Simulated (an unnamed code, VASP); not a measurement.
One calculation of TiSi2, two programs

File INCAR:

```
  PREC = Accurate
  ENCUT = 520
  EDIFF = 1E-7
  ISMEAR = 0
  SIGMA = 0.05
  LREAL = F
  LASPH = T
  NELM = 100
  ALGO = Normal
  ISIF = 2
  LWAVE = F
  LCHARG = F
  GGA = PE
  NBANDS = 29
```

KPOINTS

```
Automatic mesh
0
Gamma
  10 10 10
```

File POSCAR:

```
TiSi2
1.0
    2.3865000000      4.1180000000      0.0000000000
    2.3865000000     -4.1180000000      0.0000000000
   -2.3865000000      0.0000000000     -4.2615000000
Ti Si
2 4
Direct
    0.7500000000      0.2500000000      0.5000000000
    0.5000000000      0.5000000000      0.0000000000
    0.0830000000      0.9170000000      0.5000000000
    0.4170000000      0.5830000000      0.5000000000
    0.1670000000      0.8330000000      0.0000000000
    0.8330000000      0.1670000000      0.0000000000
```

Input for the unnamed code:

```yaml
crystal:
  lattice:
    - [2.3865, 4.118, 0.0]
    - [2.3865, -4.118, 0.0]
    - [-2.3865, 0.0, -4.2615]
  atoms:
    - { symbol: Ti, position: [0.75, 0.25, 0.5] }
    - { symbol: Ti, position: [0.5, 0.5, 0.0] }
    - { symbol: Si, position: [0.083, 0.917, 0.5] }
    - { symbol: Si, position: [0.417, 0.583, 0.5] }
    - { symbol: Si, position: [0.167, 0.833, 0.0] }
    - { symbol: Si, position: [0.833, 0.167, 0.0] }
basis:
  ecutwfc: 500
  fft_grid_basis: typed
kpoints:
  mp_grid: { grid: [10, 10, 10] }
hamiltonian:
  xc: pbe
  pseudopotentials: { kind: paw }
scf:
  occupations: { method: gaussian, width: 0.05 }
output:
  forces: true
  stress: true
  eigenvalues: true
  bader: true
  write_density: true
  volumetric_format: npy
  elf: true
```

Alike in both runs: task single point; functional PBE; k mesh 10 × 10 × 10; occupations gaussian, width 0.05 eV; no spin polarisation.

```csv
,VASP,unnamed code
version,VASP 6.6.1,unnamed code
potentials or method,"VASP PAW PBE potentials, release 64 (Ti_sv, Si)","scalar-relativistic, plane waves, PAW"
plane-wave cutoff (eV),520,500
valence electrons in the cell,40,40
```

|  | VASP | unnamed code | unnamed code less VASP |
| --- | --- | --- | --- |
| gap on the k mesh at the Fermi level (eV) | none | none | - |
| pressure (GPa) | 2.2 | 2.3 | +0.04 |
| traceless stress, the component that is largest in VASP (GPa) | 0.72 | 0.72 | +0.006 |
| rms of the force components (eV/Å) | 0.094 | 0.094 | -0.0005 |

Atom by atom the forces differ by 0.000 eV/Å (rms over components). A gap of «none» marks a metal or a gap that the smearing closes.

Time and hardware:

- unnamed code: 36 s of wall time on 2 threads of an AMD EPYC 9R45 (Zen 5), started by `dft run input.yaml --threads 2 --pin off --max-ram 4096MiB --backend cpu --events-out ev --progress --plain --runs-dir out`.

Each time is that of a single run on a host shared with other jobs, which can slow it. A time includes anything else that the run computed. The unnamed code was a development build. These times show the scale of the cost.
